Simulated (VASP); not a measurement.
# Te (Pm-3m) in VASP: further runs

The runs below take Te through single point, with PBEsol.

Everything below comes from runs of VASP 6.6.1. Logs are shortened: lines on timing, memory, paths and dates and some standing lists are left out, and cuts for length are marked.

### Step 1. The cell of the first run

It takes space group Pm-3m (No. 221, cubic). The conventional cell has a = 2.741 Å, b = 2.741 Å, c = 2.741 Å, α = 90.00°, β = 90.00°, γ = 90.00°. Te (site symmetry m-3m) has 6 Te at 2.74 Å within 3.6 Å.

This isn't the form of Te at room conditions, which is trigonal, of chains.

### Step 2. Single point, PBEsol

INCAR reads:

```
ALGO = Normal ; EDIFF = 1E-6
ENCUT = 520 ; GGA = PS
ISIF = 2 ; ISMEAR = -1
LASPH = True ; LCHARG = False
LREAL = False ; LWAVE = False
NBANDS = 9 ; NELM = 100
PREC = Accurate ; SIGMA = 0.05
```

KPOINTS reads:

```
k-points
0
Gamma
  15 15 15
```

POSCAR reads:

```
Te
1.0
    2.7411186534      0.0000000000      0.0000000000
    0.0000000000      2.7411186534      0.0000000000
    0.0000000000      0.0000000000      2.7411186534
Te
1
Direct
    0.0000000000      0.0000000000      0.0000000000
```

Potentials or basis: VASP PAW PBE potentials, release 64 (Te).

Launch:

```console
$ cat potpaw_PBE.64/Te/POTCAR > POTCAR
$ mpirun -np 1 vasp_std > vasp.out
```

OUTCAR:

```text
EDIFF = 1E-6
   ENCUT = 520
   GGA = PS
   ISIF = 2
   ISMEAR = -1
   LASPH = True
   LREAL = False
   NELM = 100
   PREC = Accurate

 ion  position               nearest neighbor table
   1  0.000  0.000  0.000-

  LATTYP: Found a simple cubic cell.
 ALAT       =     2.7411186534

  Lattice vectors:

 A1 = (   2.7411186534,   0.0000000000,   0.0000000000)
 A2 = (   0.0000000000,   2.7411186534,   0.0000000000)
 A3 = (   0.0000000000,   0.0000000000,   2.7411186534)

Analysis of symmetry for initial positions (statically):
=====================================================================
 Subroutine PRICEL returns:
 Original cell was already a primitive cell.

 Routine SETGRP: Setting up the symmetry group for a
 simple cubic supercell.

 Subroutine GETGRP returns: Found 48 space group operations
 (whereof 48 operations were pure point group operations)
 out of a pool of 48 trial point group operations.

The static configuration has the point symmetry O_h .

Analysis of symmetry for dynamics (positions and initial velocities):
=====================================================================
 Subroutine PRICEL returns:
 Original cell was already a primitive cell.

 Routine SETGRP: Setting up the symmetry group for a
 simple cubic supercell.

 Subroutine GETGRP returns: Found 48 space group operations
 (whereof 48 operations were pure point group operations)
 out of a pool of 48 trial point group operations.

The dynamic configuration has the point symmetry O_h .

 Subroutine INISYM returns: Found 48 space group operations
 (whereof 48 operations are pure point group operations),
 and found     1 'primitive' translations

----------------------------------------------------------------------------------------

                                     Primitive cell

  volume of cell :      20.5960

  direct lattice vectors                    reciprocal lattice vectors
     2.741118653  0.000000000  0.000000000     0.364814562  0.000000000  0.000000000
     0.000000000  2.741118653  0.000000000     0.000000000  0.364814562  0.000000000
     0.000000000  0.000000000  2.741118653     0.000000000  0.000000000  0.364814562

  length of vectors
     2.741118653  2.741118653  2.741118653     0.364814562  0.364814562  0.364814562

  position of ions in fractional coordinates (direct lattice)
     0.000000000  0.000000000  0.000000000

  ion indices of the primitive-cell ions
   primitive index   ion index
                 1           1

----------------------------------------------------------------------------------------

 KPOINTS: k-points

Automatic generation of k-mesh.
 Grid dimensions read from file:
 generate k-points for:   15   15   15

 Generating k-lattice:

  Cartesian coordinates                     Fractional coordinates (reciprocal lattice)
     0.024320971  0.000000000  0.000000000     0.066666667  0.000000000  0.000000000
     0.000000000  0.024320971  0.000000000     0.000000000  0.066666667  0.000000000
     0.000000000  0.000000000  0.024320971     0.000000000  0.000000000  0.066666667

  Length of vectors
     0.024320971  0.024320971  0.024320971

  Shift w.r.t. Gamma in fractional coordinates (k-lattice)
     0.000000000  0.000000000  0.000000000

 Subroutine IBZKPT returns following result:
 ===========================================

 Found    120 irreducible k-points:

 Following reciprocal coordinates:
            Coordinates               Weight
  0.000000  0.000000  0.000000      1.000000
  0.066667  0.000000  0.000000      6.000000
  0.133333  0.000000  0.000000      6.000000
  0.200000  0.000000  0.000000      6.000000
  0.266667  0.000000  0.000000      6.000000
  0.333333  0.000000  0.000000      6.000000
[... 16 lines left out ...]
  0.266667  0.200000  0.000000     24.000000
  0.333333  0.200000  0.000000     24.000000
 [... further k-points ...]
   k-points           NKPTS =    120   k-points in BZ     NKDIM =    120   number of bands    NBANDS=      9
   number of dos      NEDOS =    301   number of ions     NIONS =      1
   total plane-waves  NPLWV =   8000
   dimension x,y,z NGX =    20 NGY =   20 NGZ =   20
   dimension x,y,z NGXF=    40 NGYF=   40 NGZF=   40
   ions per type =               1
   NGX,Y,Z   is equivalent  to a cutoff of  12.13, 12.13, 12.13 a.u.
   NGXF,Y,Z  is equivalent  to a cutoff of  24.26, 24.26, 24.26 a.u.
 SYSTEM =  unknown system
   PREC   = accura    normal or accurate (medium, high low for compatibility)
   ISTART =      0    job   : 0-new  1-cont  2-samecut
   ICHARG =      2    charge: 1-file 2-atom 10-const
   ISPIN  =      1    spin polarized calculation?
   LNONCOLLINEAR =      F non collinear calculations
   LSORBIT =      F    spin-orbit coupling
   LASPH  =      T    aspherical Exc in radial PAW
   ENCUT  =  520.0 eV  38.22 Ry    6.18 a.u.   5.10  5.10  5.10*2*pi/ulx,y,z
   NELM   =    100;   NELMIN=  2; NELMDL= -5     # of ELM steps
   EDIFF  = 0.1E-05   stopping-criterion for ELM
   LREAL  =      F    real-space projection
   EDIFFG = 0.1E-04   stopping-criterion for IOM
   NSW    =      0    number of steps for IOM
   IBRION =     -1    ionic relax: 0-MD 1-quasi-New 2-CG
   NFREE  =      0    steps in history (QN), initial steepest desc. (CG)
   ISIF   =      2    stress and relaxation
   ISYM   =      2    0-nonsym 1-usesym 2-fastsym
   POTIM  = 0.5000    time-step for ionic-motion
   TEBEG  =    0.0;   TEEND  =   0.0 temperature during run
   PSTRESS=    0.0 pullay stress
   NELECT =       6.0000    total number of electrons
   NUPDOWN=      -1.0000    fix difference up-down
   EMIN   =  10.00;   EMAX   =-10.00  energy-range for DOS
   EFERMI =   0.00;   METHOD = LEGACY
   ISMEAR =    -1;   SIGMA  =   0.05  broadening in eV -4-tet -1-fermi 0-gaus
   EFERMI_NEDOS =   21; number of points for ismear=-14 and -15
   IALGO  =     38    algorithm
   IMIX   =      4    mixing-type and parameters
     AMIX     =   0.40;   BMIX     =  1.00
     AMIX_MAG =   1.60;   BMIX_MAG =  1.00
  volume/ion in A,a.u.               =      20.60       138.99
  Fermi-wavevector in a.u.,A,eV,Ry     =   1.085252  2.050830 16.024571  1.177773
  Thomas-Fermi vector in A             =   2.221362
   LORBIT       =      0    0 simple, 1 ext, 2 COOP (PROOUT), +10 PAW based schemes
   GGA     = PS    functional components
   LHFCALC =     F    Hartree Fock is set to
   AEXX    =    0.0000 exact exchange contribution
   IVDW    =     0    specifies the selected vdW correction
   LEPSILON=     F    determine dielectric tensor
   LRPA    =     F    only Hartree local field effects (RPA)
 non-spin polarized calculation
  energy-cutoff  :      520.00
  volume of cell :       20.60
 maximum number of plane-waves:       565
   NGX = 11   NGY = 11   NGZ = 11

 number of electron       5.9999999 magnetization

 Free energy of the ion-electron system (eV)
  ---------------------------------------------------
  ext. energy  EPLUGINS =         0.00000000
  ---------------------------------------------------
  free energy    TOTEN  =        -2.09701255 eV

  energy without entropy =       -2.09483250  energy(sigma->0) =       -2.09592252

 E-fermi :  13.7604     XC(G=0): -11.5145

 val. band max:       13.7156850461   @ k =   0.2000   0.1333   0.1333
 cond. band min:      13.8318951699   @ k =   0.4667   0.4667   0.2000
 fundamental gap:      0.1162101238
 Fermi energy:        13.7603622155

 k-point     1 :       0.0000    0.0000    0.0000
  band No.  band energies     occupation
      1      -4.5624      2.00000
      2      15.3957      0.00000
      3      15.3957      0.00000
      4      15.3957      0.00000
      5      19.2966      0.00000
      6      19.2966      0.00000
      7      22.3028      0.00000
      8      33.3861      0.00000
      9      33.3861      0.00000

 k-point     2 :       0.0667    0.0000    0.0000
  band No.  band energies     occupation
      1      -4.4746      2.00000
      2      14.2298      0.00017
      3      15.4873      0.00000
      4      15.4873      0.00000
      5      19.3587      0.00000
      6      20.1368      0.00000
      7      22.7891      0.00000
      8      32.5414      0.00000
      9      32.6186      0.00000

 k-point     3 :       0.1333    0.0000    0.0000
  band No.  band energies     occupation
      1      -4.2121      2.00000
      2      12.1401      2.00000
      3      15.7572      0.00000
      4      15.7572      0.00000
      5      19.5452      0.00000
      6      21.0164      0.00000
      7      24.4751      0.00000
      8      30.9412      0.00000
      9      31.2239      0.00000

 k-point     4 :       0.2000    0.0000    0.0000
  band No.  band energies     occupation
      1      -3.7791      2.00000
      2       9.9737      2.00000
      3      16.1885      0.00000
      4      16.1885      0.00000
      5      19.8555      0.00000
      6      21.5344      0.00000
      7      26.8844      0.00000
      8      29.2730      0.00000
      9      29.7210      0.00000

 k-point     5 :       0.2667    0.0000    0.0000
  band No.  band energies     occupation
      1      -3.1863      2.00000
      2       7.9181      2.00000
      3      16.7489      0.00000
      4      16.7489      0.00000
      5      20.2875      0.00000
      6      22.0176      0.00000
      7      27.7078      0.00000
      8      28.2580      0.00000
      9      28.2580      0.00000

 k-point     6 :       0.3333    0.0000    0.0000
  band No.  band energies     occupation
      1      -2.4618      2.00000
      2       6.0627      2.00000
      3      17.3798      0.00000
      4      17.3798      0.00000
      5      20.8333      0.00000
      6      22.5540      0.00000
      7      26.2959      0.00000
      8      26.9331      0.00000
      9      26.9331      0.00000
[... 169 lines left out ...]
 k-point    21 :       0.4667    0.1333    0.0000
  band No.  band energies     occupation
      1      -0.7251      2.00000
      2       3.8532      2.00000
      3      15.2645      0.00000
      4      18.7556      0.00000
      5      20.2323      0.00000
      6      23.4171      0.00000
      7      24.4543      0.00000
      8      25.4930      0.00000
      9      28.5451      0.00000

 k-point    22 :       0.2000    0.2000    0.0000
  band No.  band energies     occupation
      1      -2.9954      2.00000
      2      10.3299      2.00000
      3      11.1663      2.00000
      4      16.9935      0.00000
      5      21.1643      0.00000
      6      23.7203      0.00000
      7      26.2157      0.00000
      8      28.4238      0.00000
      9      30.0008      0.00000

 k-point    23 :       0.2667    0.2000    0.0000
  band No.  band energies     occupation
      1      -2.4020      2.00000
      2       8.6112      2.00000
      3      11.3838      2.00000
      4      17.5639      0.00000
      5      21.3182      0.00000
      6      22.3481      0.00000
      7      27.1468      0.00000
      8      28.8327      0.00000
      9      29.3856      0.00000

 k-point    24 :       0.3333    0.2000    0.0000
  band No.  band energies     occupation
      1      -1.6755      2.00000
      2       6.7842      2.00000
      3      12.0039      2.00000
      4      18.2086      0.00000
      5      20.2619      0.00000
      6      22.4506      0.00000
      7      26.9320      0.00000
      8      27.5127      0.00000
      9      29.2829      0.00000

 [... further k-points ...]

------------------------ aborting loop because EDIFF is reached ----------------------------------------

  FORCE on cell =-STRESS in cart. coord.  units (eV):
  Direction    XX          YY          ZZ          XY          YZ          ZX
  --------------------------------------------------------------------------------------
  -------------------------------------------------------------------------------------
  Total        7.8346009      7.8346009      7.8346009      0.0000000     -0.0000000      0.0000000
  in kB      609.4582469    609.4582469    609.4582469      0.0000000     -0.0000000      0.0000000
  external PRESSURE =     609.4582469 kB  Pullay stress =       0.0000000 kB

 VOLUME and BASIS-vectors are now :
 -----------------------------------------------------------------------------
  energy-cutoff  :      520.00
  volume of cell :       20.60
      direct lattice vectors                 reciprocal lattice vectors
     2.741118653  0.000000000  0.000000000     0.364814562  0.000000000  0.000000000
     0.000000000  2.741118653  0.000000000     0.000000000  0.364814562  0.000000000
     0.000000000  0.000000000  2.741118653     0.000000000  0.000000000  0.364814562

 POSITION                                       TOTAL-FORCE (eV/Angst)
 -----------------------------------------------------------------------------------
      0.00000      0.00000      0.00000         0.000000      0.000000      0.000000
 -----------------------------------------------------------------------------------
    total drift:                                0.000000     -0.000000     -0.000000

  FREE ENERGIE OF THE ION-ELECTRON SYSTEM (eV)
  ---------------------------------------------------
  free  energy   TOTEN  =        -2.0970125456 eV

  energy  without entropy=       -2.0948325019  energy(sigma->0) =       -2.09592252
```

Run time: 7 s. Hardware: 1 thread of AMD EPYC 9R45 (Zen 5), shared host; peak memory 0.11 GiB.

What came out:

```yaml
Free_energy: -2.0970 eV
Pressure: 60.9 GPa
Band_gap_on_the_k_mesh: zero (bands 3 and 4 overlap by 8.85 eV)
```

Levels at points of the mesh, in eV from the Fermi level:
```csv
k point,band 1,band 2,band 3,band 4,band 5,band 6,band 7,band 8
"(0.00, 0.00, 0.00)",-18.32,1.64,1.64,1.64,5.54,5.54,8.54,19.63
```

Caveat: the cell stands under pressure; the PAW data sets were made with another functional, which shifts forces and pressure a little; spin-orbit coupling is left out, which moves the levels of the heavy elements.

### Step 3. Single point, PBEsol

This run uses another cell than the first one, of 22.48 Å³/atom.

INCAR reads:

```
SYSTEM = Te
ALGO = Normal
EDIFF = 1E-6
ENCUT = 520
GGA = PS
ISIF = 2
ISMEAR = -1
LASPH = .True.
LCHARG = .True.
LELF = .True.
LREAL = .False.
LVHAR = .True.
LWAVE = .False.
NBANDS = 9
NELM = 60
PREC = Accurate
SIGMA = 0.05
```

KPOINTS reads:

```
k-points
0
Gamma
  15 15 15
  0 0 0
```

POSCAR reads:

```
Te
1.0
    2.8224721966      0.0000000000      0.0000000000
    0.0000000000      2.8224721966      0.0000000000
    0.0000000000      0.0000000000      2.8224721966
Te
1
Direct
    0.0000000000      0.0000000000      0.0000000000
```

Potentials or basis: VASP PAW PBE potentials, release 64 (Te).

Launch:

```console
$ cat potpaw_PBE.64/Te/POTCAR > POTCAR
$ mpirun -np 1 vasp_std > vasp.out
```

It took 10 s on 1 thread of AMD EPYC 9R45 (Zen 5), shared host; peak memory 0.12 GiB.

Results (log left out):

- Free energy: -2.6850 eV
- Pressure: 40.5 GPa
- Band gap on the k mesh: zero (bands 3 and 4 overlap by 8.27 eV)

Levels at points of the mesh, in eV from the Fermi level:
```csv
k point,band 1,band 2,band 3,band 4,band 5,band 6
"(0.00, 0.00, 0.00)",-17.30,1.51,1.51,1.51,5.55,5.55
```

Caveat: the cell stands under pressure; the PAW data sets were made with another functional, which shifts forces and pressure a little; spin-orbit coupling is left out, which moves the levels of the heavy elements.

### Step 4. Single point, PBEsol

This run uses another cell than the first one, of 25.28 Å³/atom.

INCAR reads:

```
ALGO     = Normal         # electronic algorithm
EDIFF    = 1E-7           # SCF threshold, eV
ENCUT    = 520            # plane-wave cutoff, eV
GGA      = PS             # functional
ISIF     = 2              # what is computed and relaxed
ISMEAR   = -1             # smearing method
LASPH    = T              # aspherical terms in the spheres
LCHARG   = T              # write CHGCAR
LELF     = T              # ELF
LREAL    = F              # projectors in reciprocal space
LVHAR    = T            
LWAVE    = F              # write WAVECAR
NBANDS   = 9              # bands
NELM     = 80             # most SCF steps
PREC     = Accurate       # precision mode
SIGMA    = 0.05           # smearing width, eV
```

KPOINTS reads:

```
k-points
0
Gamma
  15 15 15
```

POSCAR reads:

```
Te
1.0
    2.9349365923      0.0000000000      0.0000000000
    0.0000000000      2.9349365923      0.0000000000
    0.0000000000      0.0000000000      2.9349365923
Te
1
Direct
    0.0000000000      0.0000000000      0.0000000000
```

Launch:

```console
$ cat potpaw_PBE.64/Te/POTCAR > POTCAR
$ mpirun -np 1 vasp_std > vasp.out
```

It took 13 s on 1 thread of AMD EPYC 9R45 (Zen 5), shared host; peak memory 0.12 GiB.

The run converged. Its results:

```yaml
Free_energy: -3.2034 eV
Pressure: 20.3 GPa
Band_gap_on_the_k_mesh: zero (bands 3 and 4 overlap by 7.38 eV)
```

Levels at points of the mesh, in eV from the Fermi level:
```csv
k point,band 1,band 2,band 3,band 4,band 5,band 6,band 7
"(0.00, 0.00, 0.00)",-15.97,1.43,1.43,1.43,5.70,5.70,7.43
```

Caveat: the cell stands under pressure; the PAW data sets were made with another functional, which shifts forces and pressure a little; spin-orbit coupling is left out, which moves the levels of the heavy elements.

### Step 5. Single point, PBEsol

This run uses another cell than the first one, of 31.20 Å³/atom.

INCAR reads:

```
SYSTEM = Te
ALGO = Normal ; EDIFF = 1E-6
ENCUT = 520 ; GGA = PS
ISIF = 2 ; ISMEAR = -1
LASPH = .TRUE. ; LCHARG = .FALSE.
LREAL = .FALSE. ; LWAVE = .FALSE.
NBANDS = 9 ; NELM = 80
PREC = Accurate ; SIGMA = 0.05
```

KPOINTS reads:

```
k-points
0
G
  15 15 15
  0 0 0
```

POSCAR reads:

```
Te
1.0
    3.1481543773      0.0000000000      0.0000000000
    0.0000000000      3.1481543773      0.0000000000
    0.0000000000      0.0000000000      3.1481543773
Te
1
Direct
    0.0000000000      0.0000000000      0.0000000000
```

Launch:

```console
$ cat potpaw_PBE.64/Te/POTCAR > POTCAR
$ mpirun -np 1 vasp_std > vasp.out
```

Wall time 10 s (1 thread of AMD EPYC 9R45 (Zen 5), shared host); peak memory 0.13 GiB.

Results (log left out):

* Free energy: -3.5128 eV
* Pressure: 0.1 GPa
* Band gap on the k mesh: zero (bands 3 and 4 overlap by 5.77 eV)

Levels at points of the mesh, in eV from the Fermi level:
```tsv
k point	band 1	band 2	band 3	band 4	band 5	band 6	band 7
(0.00, 0.00, 0.00)	-13.99	1.24	1.24	1.24	5.99	5.99	6.51
```

Caveat: the PAW data sets were made with another functional, which shifts forces and pressure a little; spin-orbit coupling is left out, which moves the levels of the heavy elements.

### Step 6. The runs side by side

```tsv
cell	gap on the mesh (eV)	pressure (GPa)
a = 2.741 Å, 1 atom	none	60.9
a = 2.822 Å, 1 atom	none	40.5
a = 2.935 Å, 1 atom	none	20.3
a = 3.148 Å, 1 atom	none	0.1
```

Alike in all rows: task single point; level PBEsol; potentials or basis VASP PAW PBE potentials, release 64 (Te); no spin polarisation; k mesh 15 × 15 × 15; cutoff (eV) 520; smearing fermi-dirac 0.05 eV.

Caveats: the PAW data sets were made with another functional, which shifts forces and pressure a little; spin-orbit coupling is left out, which moves the levels of the heavy elements; the cell stands under pressure (at least some runs).

Total energies depend on the potentials used, so only differences within one code and one set of settings carry meaning.

The gap in the log of VASP goes by the Fermi energy; the results here count the filled bands.